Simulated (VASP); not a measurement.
Runs of VASP 6.6.1 on BaCaS2. The structure is that of space group P4/mmm (No. 123), or close to it. The cells are those of the table. 

```csv
level,cell,gap on the mesh (eV),pressure (GPa)
PBE,"a = 4.295, b = 4.295, c = 6.065 Å, 4 atoms",(b),(c)
PBE,"a = 4.334, b = 4.334, c = 6.119 Å, 4 atoms",2.14,0.7
r2SCAN,"a = 4.290, b = 4.290, c = 6.057 Å, 4 atoms",2.46,2.3
PBE,"a = 4.424, b = 4.424, c = 6.247 Å, 4 atoms",2.26,-2.0
r2SCAN,"a = 4.377, b = 4.377, c = 6.179 Å, 4 atoms",2.59,-0.9
PBE,"a = 4.251, b = 4.251, c = 6.001 Å, 4 atoms",(a),4.0
PBE,"a = 4.382, b = 4.382, c = 6.187 Å, 4 atoms",(d),-0.9
PBE,"a = 4.339, b = 4.339, c = 6.126 Å, 4 atoms",2.15,0.5
```

Alike in all rows: task single point; potentials or basis VASP PAW PBE potentials, release 64 (Ca_sv, S, Ba_sv); no spin polarisation; k mesh 6 × 6 × 4; cutoff (eV) 520; smearing gaussian 0.01 eV.

Question: Estimate the missing entries.

Answer: (a) 2.00; (b) 2.08; (c) 2.1; (d) 2.21.

Caveats: spin-orbit coupling is left out, which moves the levels of the heavy elements; the PAW data sets were made with another functional, which shifts forces and pressure a little (at least some runs); the cell stands under pressure (at least some runs).

A k mesh can miss the band edges, and the runs leave out spin-orbit coupling on Ba.

Wall-clock times with 4 atoms in the input: PBE single point (6 runs), 97 s to 2.8 min each; r2SCAN single point (2 runs), 6.2 to 9 min each. They ran on one MPI rank of Intel Xeon 8259CL. Launch command: `mpirun -np 1 vasp_std > vasp.out`. This isn't a like-for-like benchmark. The hosts were shared, so the times are rough.
